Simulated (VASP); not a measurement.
Hg2O:

```
CELL_PARAMETERS angstrom
4.83847 0.00000 0.00000
0.00000 5.90531 0.00000
0.00000 0.00000 3.68649
ATOMIC_POSITIONS crystal
Hg 0.20040 0.37870 0.00000
Hg 0.79960 0.62130 0.00000
Hg 0.70040 0.12130 0.50000
Hg 0.29960 0.87870 0.50000
O 0.00000 0.00000 0.00000
O 0.50000 0.50000 0.50000
```

- Program: VASP 6.6.1
- Task: relaxation of cell and atoms
- Functional: PBE
- Potentials or basis: VASP PAW PBE potentials, release 64 (Hg, O)
- Cutoff: 600 eV
- k mesh: 4 × 4 × 6
- Occupations: gaussian, width 0.1 eV
- Spin: no spin polarisation

At the start: pressure 15.3 GPa; volume 17.56 Å³/atom.

**Question.** How do energy, volume and symmetry change on relaxing?

**Answer.** Over 12 steps the energy falls by 206.6 meV/atom and the volume is 19.46 Å³/atom (+10.9 %); space group Pnnm (No. 58, to 0.1 Å) before and after.

The path:
| step | energy change (eV) | largest force (eV/Å) | pressure (GPa) | volume (Å³) |
| --- | --- | --- | --- | --- |
| 1 | 0.0000 | 3.4649 | 15.26 | 105.33 |
| 2 | -0.8461 | 0.2921 | -5.42 | 132.59 |
| 3 | -1.1959 | 0.0798 | -0.77 | 119.48 |
| 4 | -1.1958 | 0.0973 | -0.60 | 119.19 |
| 5 | -1.2096 | 0.0655 | -0.08 | 117.97 |
| 6 | -1.2179 | 0.0823 | 0.87 | 115.96 |
| 7 | -1.2274 | 0.1045 | 0.38 | 116.58 |
| 8 | -1.2310 | 0.1413 | -0.21 | 117.35 |
| 9 | -1.2349 | 0.1068 | -0.14 | 117.15 |
| 10 | -1.2382 | 0.0526 | 0.00 | 116.78 |
| 11 | -1.2383 | 0.0505 | 0.02 | 116.73 |
| 12 | -1.2397 | 0.0393 | -0.01 | 116.77 |

Final structure:
```xyz
6
Lattice="5.4240 0.0000 0.0000 0.0000 5.9941 0.0000 0.0000 0.0000 3.5917" Properties=species:S:1:pos:R:3 pbc="T T T"
Hg    1.1453    2.2047    0.0000
Hg    4.2786    3.7894    0.0000
Hg    3.8573    0.7924    1.7959
Hg    1.5666    5.2017    1.7959
O     0.0000    0.0000    0.0000
O     2.7120    2.9970    1.7959
```

Cost: the PBE cell relaxation behind this (6 atoms in its input) took 23 min on one MPI rank of Intel Xeon 8259CL. Command: `mpirun -np 1 vasp_std > vasp.out`. The host was shared with other jobs, which can slow a run.
